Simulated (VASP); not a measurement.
# InP (Pmma) in VASP: a series of runs, part 2 of 3

VASP 6.6.1.

### Step 3. Single point, PBE

This run uses another cell than the first one, of 24.54 Å³/atom.

INCAR

```
  ALGO = Normal
  EDIFF = 1E-6
  ENCUT = 520
  GGA = PE
  ISIF = 2
  ISMEAR = 0
  LASPH = True
  LCHARG = False
  LREAL = False
  LWAVE = False
  NBANDS = 26
  NELM = 60
  PREC = Accurate
  SIGMA = 0.1
```

KPOINTS

```
k-points
0
Gamma
  6 4 4
```

POSCAR

```
InP
1.0
    3.2321652308      0.0000000000      0.0000000000
    0.0000000000      5.4198997325      0.0000000000
    0.0000000000      0.0000000000      5.6041939851
In P
2 2
Direct
    0.2500000000      0.5000000000      0.2642122659
    0.7500000000      0.5000000000      0.7357877341
    0.7500000000      0.0000000000      0.8671745821
    0.2500000000      0.0000000000      0.1328254179
```

Potentials or basis: VASP PAW PBE potentials, release 64 (In_d, P).

Launch:

```console
$ cat potpaw_PBE.64/In_d/POTCAR potpaw_PBE.64/P/POTCAR > POTCAR
$ mpirun -np 1 vasp_std > vasp.out
```

OUTCAR:

```text
EDIFF = 1E-6
   ENCUT = 520
   GGA = PE
   ISIF = 2
   ISMEAR = 0
   LASPH = True
   LREAL = False
   NELM = 60
   PREC = Accurate

 ion  position               nearest neighbor table
   1  0.250  0.500  0.264-   4 2.81   4 2.81   2 3.10   2 3.10   2 3.37   2 3.37
   2  0.750  0.500  0.736-   3 2.81   3 2.81   1 3.10   1 3.10   1 3.37   1 3.37
   3  0.750  0.000  0.867-   4 2.20   4 2.20   2 2.81   2 2.81
   4  0.250  0.000  0.133-   3 2.20   3 2.20   1 2.81   1 2.81

  LATTYP: Found a simple orthorhombic cell.
 ALAT       =     3.2321652308
 B/A-ratio  =     1.6768634477
 C/A-ratio  =     1.7338822693

  Lattice vectors:

 A1 = (   3.2321652308,   0.0000000000,   0.0000000000)
 A2 = (   0.0000000000,   5.4198997325,   0.0000000000)
 A3 = (   0.0000000000,   0.0000000000,   5.6041939851)

Analysis of symmetry for initial positions (statically):
=====================================================================
 Subroutine PRICEL returns:
 Original cell was already a primitive cell.

 Routine SETGRP: Setting up the symmetry group for a
 simple orthorhombic supercell.

 Subroutine GETGRP returns: Found  8 space group operations
 (whereof  4 operations were pure point group operations)
 out of a pool of  8 trial point group operations.

The static configuration has the point symmetry C_2h.
 The point group associated with its full space group is D_2h.

Analysis of symmetry for dynamics (positions and initial velocities):
=====================================================================
 Subroutine PRICEL returns:
 Original cell was already a primitive cell.

 Routine SETGRP: Setting up the symmetry group for a
 simple orthorhombic supercell.

 Subroutine GETGRP returns: Found  8 space group operations
 (whereof  4 operations were pure point group operations)
 out of a pool of  8 trial point group operations.

The dynamic configuration has the point symmetry C_2h.
[... 120 lines left out ...]
   EFERMI_NEDOS =   21; number of points for ismear=-14 and -15
   IALGO  =     38    algorithm
   IMIX   =      4    mixing-type and parameters
     AMIX     =   0.40;   BMIX     =  1.00
     AMIX_MAG =   1.60;   BMIX_MAG =  1.00
  volume/ion in A,a.u.               =      24.54       165.63
  Fermi-wavevector in a.u.,A,eV,Ry     =   1.171772  2.214327 18.681465  1.373049
  Thomas-Fermi vector in A             =   2.308210
   LORBIT       =      0    0 simple, 1 ext, 2 COOP (PROOUT), +10 PAW based schemes
   GGA     = PE    functional components
   LHFCALC =     F    Hartree Fock is set to
   AEXX    =    0.0000 exact exchange contribution
   IVDW    =     0    specifies the selected vdW correction
   LEPSILON=     F    determine dielectric tensor
   LRPA    =     F    only Hartree local field effects (RPA)
 non-spin polarized calculation
 Gauss-broadening in eV      SIGMA  =   0.10
  energy-cutoff  :      520.00
  volume of cell :       98.17
 maximum number of plane-waves:      2672
   NGX = 13   NGY = 21   NGZ = 21

 number of electron      35.9999987 magnetization

 Free energy of the ion-electron system (eV)
  ---------------------------------------------------
  ext. energy  EPLUGINS =         0.00000000
  ---------------------------------------------------
  free energy    TOTEN  =       -16.01205489 eV

  energy without entropy =      -16.00467968  energy(sigma->0) =      -16.00836728

 E-fermi :   6.1909     XC(G=0):  -9.5540

 val. band max:        6.1650965264   @ k =   0.0000   0.5000   0.0000
 cond. band min:       6.2125669347   @ k =   0.3333   0.0000   0.2500
 fundamental gap:      0.0474704082
 Fermi energy:         6.1909327211

 k-point     1 :       0.0000    0.0000    0.0000
  band No.  band energies     occupation
      1      -8.7786      2.00000
      2      -8.7124      2.00000
      3      -8.5441      2.00000
      4      -8.5416      2.00000
      5      -8.5174      2.00000
      6      -8.3402      2.00000
[... 685 lines left out ...]
     25      11.0809      0.00000
     26      11.0809      0.00000

 [... further k-points ...]

------------------------ aborting loop because EDIFF is reached ----------------------------------------

  FORCE on cell =-STRESS in cart. coord.  units (eV):
  Direction    XX          YY          ZZ          XY          YZ          ZX
  --------------------------------------------------------------------------------------
  -------------------------------------------------------------------------------------
  Total        0.0135795     -0.2143741     -0.0121339      0.0000000      0.0000000      0.0000000
  in kB        0.2216143     -3.4985247     -0.1980211      0.0000000      0.0000000      0.0000000
  external PRESSURE =      -1.1583105 kB  Pullay stress =       0.0000000 kB

 VOLUME and BASIS-vectors are now :
 -----------------------------------------------------------------------------
  energy-cutoff  :      520.00
  volume of cell :       98.17
      direct lattice vectors                 reciprocal lattice vectors
     3.232165231  0.000000000  0.000000000     0.309390124  0.000000000  0.000000000
     0.000000000  5.419899733  0.000000000     0.000000000  0.184505258  0.000000000
     0.000000000  0.000000000  5.604193985     0.000000000  0.000000000  0.178437792

 POSITION                                       TOTAL-FORCE (eV/Angst)
 -----------------------------------------------------------------------------------
      0.80804      2.70995      1.48070         0.000000      0.000000     -0.033285
      2.42412      2.70995      4.12350         0.000000      0.000000      0.033285
      2.42412      0.00000      4.85981         0.000000     -0.000000      0.097679
      0.80804      0.00000      0.74438        -0.000000      0.000000     -0.097679
 -----------------------------------------------------------------------------------
    total drift:                                0.000000     -0.000000     -0.000000

  FREE ENERGIE OF THE ION-ELECTRON SYSTEM (eV)
  ---------------------------------------------------
  free  energy   TOTEN  =       -16.0120548879 eV

  energy  without entropy=      -16.0046796813  energy(sigma->0) =      -16.00836728
```

Run time: 76 s. Hardware: 1 thread of Oxide Virtual Turin-like, shared host; peak memory 0.2 GiB.

What came out:

```
Free energy            : -16.0121 eV
Pressure               : -0.1 GPa
Largest force          : 0.098 eV/Å
Band gap on the k mesh : zero (bands 18 and 19 overlap by 2.21 eV)
```

Forces in eV/Å, atoms in the order of the input:
```
In   0.000  0.000 -0.033
In   0.000  0.000  0.033
P    0.000  0.000  0.098
P    0.000  0.000 -0.098
```

Stress tensor (GPa, compression positive):
```
 0.02  0.00  0.00
 0.00 -0.35  0.00
 0.00  0.00 -0.02
```

Levels at points of the mesh, in eV from the Fermi level:
```csv
k point,band 14,band 15,band 16,band 17,band 18,band 19,band 20,band 21,band 22,band 23
"(0.00, 0.00, 0.00)",-5.48,-2.92,-2.59,-1.77,-1.36,-1.27,1.96,2.33,4.08,6.56
"(0.50, 0.00, 0.00)",-4.53,-3.19,-3.19,-2.72,-2.72,0.86,0.86,2.26,2.26,3.43
"(0.00, 0.50, 0.00)",-4.03,-3.59,-3.57,-2.54,-0.03,1.67,2.01,3.18,4.24,5.19
"(0.50, 0.50, 0.00)",-5.10,-4.20,-4.20,-0.49,-0.49,0.95,0.95,1.39,1.39,3.62
"(0.00, 0.00, 0.50)",-5.22,-5.21,-2.57,-2.33,-1.61,1.49,3.24,3.78,5.00,5.06
"(0.50, 0.00, 0.50)",-5.02,-2.67,-2.67,-1.77,-1.77,-1.51,-1.51,3.02,3.02,3.51
"(0.00, 0.50, 0.50)",-7.14,-2.53,-2.23,-0.88,0.70,1.39,2.41,2.44,3.97,4.05
"(0.50, 0.50, 0.50)",-4.54,-4.50,-4.50,-2.54,-2.54,2.04,2.04,3.04,3.04,4.79
```

Caveat: spin-orbit coupling is left out, which moves the levels of the heavy elements.

[end of part 2 of 3]

The gap in the log of VASP goes by the Fermi energy; the results here count the filled bands.